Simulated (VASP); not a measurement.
Set up this calculation in VASP 6.6.1, as the native input.

| Quantity | Value |
| --- | --- |
| Task | single point |
| Functional | LDA |
| Potentials or basis | VASP PAW LDA potentials, release 64 (Cs_sv, Cd, Cl) |
| Cutoff | 520 eV |
| k mesh | 6 × 6 × 6 |
| Occupations | gaussian, width 0.05 eV |
| Spin | no spin polarisation |
| Dipole correction | no |
| Further INCAR settings | ALGO = Normal; EDIFF = 1e-06; NBANDS = 29 |

The structure of CsCdCl3 lies in POSCAR:

```
CsCdCl3
1.0
    5.2390000000      0.0000000000      0.0000000000
    0.0000000000      5.1610000000      0.0000000000
    0.0000000000      0.0000000000      5.2000000000
Cs Cd Cl
1 1 3
Direct
    0.0000000000      0.0000000000      0.0000000000
    0.5000000000      0.5000000000      0.5000000000
    0.0000000000      0.5000000000      0.5000000000
    0.5000000000      0.0000000000      0.5000000000
    0.5000000000      0.5000000000      0.0000000000
```

This cell differs from its parent crystal: strain +0.0075 x Voigt [1, -1, 0, 0, 0, 0].

The input as run:

INCAR

```
SYSTEM = CsCdCl3
PREC     = Accurate       ! precision mode
ENCUT    = 520            ! plane-wave cutoff, eV
EDIFF    = 1E-6           ! SCF threshold, eV
ISMEAR   = 0              ! smearing method
SIGMA    = 0.05           ! smearing width, eV
LREAL    = .False.        ! projectors in reciprocal space
LASPH    = .True.         ! aspherical terms in the spheres
NELM     = 60             ! most SCF steps
ALGO     = Normal         ! electronic algorithm
ISIF     = 2              ! what is computed and relaxed
LWAVE    = .False.        ! write WAVECAR
LCHARG   = .False.        ! write CHGCAR
GGA      = CA             ! functional
NBANDS   = 29             ! bands
```

KPOINTS

```
regular mesh
0
Gamma
  6 6 6
  0 0 0
```

Potentials or basis: VASP PAW LDA potentials, release 64 (Cs_sv, Cd, Cl).

The run is started by

```bash
$ cat potpaw_LDA.64/Cs_sv/POTCAR potpaw_LDA.64/Cd/POTCAR potpaw_LDA.64/Cl/POTCAR > POTCAR
$ mpirun -np 1 vasp_std > vasp.out
```

Results of the run:

The pressure is -1.7 GPa. The band gap on the k mesh is 1.51 eV (least direct gap 2.12 eV).

Caveat: the cell differs from its parent crystal (strain +0.0075 x Voigt [1, -1, 0, 0, 0, 0]); spin-orbit coupling is left out, which moves the levels of the heavy elements.

It took 100 s on 1 thread of Intel Xeon 8481C (shared host), peak memory 0.37 GiB.
